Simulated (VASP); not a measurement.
A run of VASP 6.6.1 is set up as follows.

INCAR

```
PREC = Accurate
ENCUT = 520
EDIFF = 1E-7
ISMEAR = -1
SIGMA = 0.1
LREAL = F
LASPH = T
NELM = 60
ALGO = Normal
ISIF = 2
LWAVE = F
LCHARG = F
GGA = PE
NBANDS = 24
```

Contents of KPOINTS:

```
Automatic mesh
0
Gamma
  15 15 4
```

File POSCAR:

```
Os
1.0
    2.6282750547      0.0000000000      0.0000000000
   -1.3141375274      2.2761529655      0.0000000000
    0.0000000000      0.0000000000      8.4369046599
Os
4
Direct
    1.0000000000      1.0000000000      0.0000000000
    1.0000000000      0.0000000000      0.5000000000
    0.3333333333      0.6666666667      0.2500000000
    0.6666666667      0.3333333333      0.7500000000
```

Potentials or basis: VASP PAW PBE potentials, release 64 (Os).

The run is started by

```console
$ cat potpaw_PBE.64/Os/POTCAR > POTCAR
$ mpirun -np 1 vasp_std > vasp.out
```

(1) Predict the pressure.

(2) Estimate the band gap on the k mesh.

Answers

(1) 69.3 GPa.

(2) zero (bands 16 and 17 overlap by 4.24 eV).

Caveat: the cell stands under pressure; spin-orbit coupling is left out, which moves the levels of the heavy elements.

Cost: the PBE single point behind this (4 atoms in its input) needed 98 s of wall time on one MPI rank of AMD EPYC 7R43 (Zen 3). The host was shared with other jobs, which can slow a run.
